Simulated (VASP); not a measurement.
Ta2Tl (C15 type): relaxation of cell and atoms with PBEsol

Ta2Tl (C15 type):

```
CELL_PARAMETERS angstrom
0.00000 3.98670 3.98670
3.98670 0.00000 3.98670
3.98670 3.98670 0.00000
ATOMIC_POSITIONS crystal
Tl 0.12500 0.12500 0.12500
Tl 0.87500 0.87500 0.87500
Ta 0.50000 0.50000 0.50000
Ta 0.50000 0.50000 0.00000
Ta 0.50000 0.00000 0.50000
Ta 0.00000 0.50000 0.50000
```

* Program: VASP 6.6.1
* Task: relaxation of cell and atoms
* Functional: PBEsol
* Potentials or basis: VASP PAW PBE potentials, release 64 (Tl_d, Ta_pv)
* Cutoff: 600 eV
* k mesh: 7 × 7 × 7
* Occupations: fermi-dirac, width 0.05 eV
* Spin: no spin polarisation
* Dipole correction: no
* Further INCAR settings: ALGO = Normal; EDIFF = 1e-07; IBRION = 2; EDIFFG = -0.005; NSW = 70; ISIF = 3

* Relaxed volume: 20.17 Å³/atom
* Relaxed cell: a = 5.552 Å, b = 5.552 Å, c = 5.552 Å, α = 60.00°, β = 60.00°, γ = 60.00°
* Space group after relaxing (to 0.1 Å): Fd-3m (No. 227)
* Energy gained by relaxing: 17.3 meV/atom
* Ionic steps: 4
* Pressure after relaxing: 0.0 GPa
* Band gap on the k mesh: zero (bands 35 and 36 overlap by 0.62 eV)

The path:
```
step  energy change (eV)  largest force (eV/Å)  pressure (GPa)  volume (Å³)
   1              0.0000                0.0000           -5.65       126.73
   2              0.1140                0.0000            9.83       113.55
   3             -0.1040                0.0000           -0.10       121.14
   4             -0.1040                0.0000            0.02       121.03
```

Final structure:
```xyz
6
Lattice="0.0000 3.9260 3.9260 3.9260 0.0000 3.9260 3.9260 3.9260 0.0000" Properties=species:S:1:pos:R:3 pbc="T T T"
Tl    0.9815    0.9815    0.9815
Tl    6.8705    6.8705    6.8705
Ta    3.9260    3.9260    3.9260
Ta    1.9630    1.9630    3.9260
Ta    5.8890    3.9260    5.8890
Ta    3.9260    5.8890    5.8890
```

Levels at points of the mesh, in eV from the Fermi level:
```csv
k point,band 31,band 32,band 33,band 34,band 35,band 36,band 37,band 38,band 39,band 40
"(0.00, 0.00, 0.00)",-3.14,-1.55,-1.55,0.45,0.45,0.45,2.36,3.05,3.05,3.05
```

It took 4.3 min on 1 thread of Intel(R) Xeon(R) 6975P-C (Granite Rapids) (shared host), peak memory 0.39 GiB.

Caveat: the PAW data sets were made with another functional, which shifts forces and pressure a little; spin-orbit coupling is left out, which moves the levels of the heavy elements.
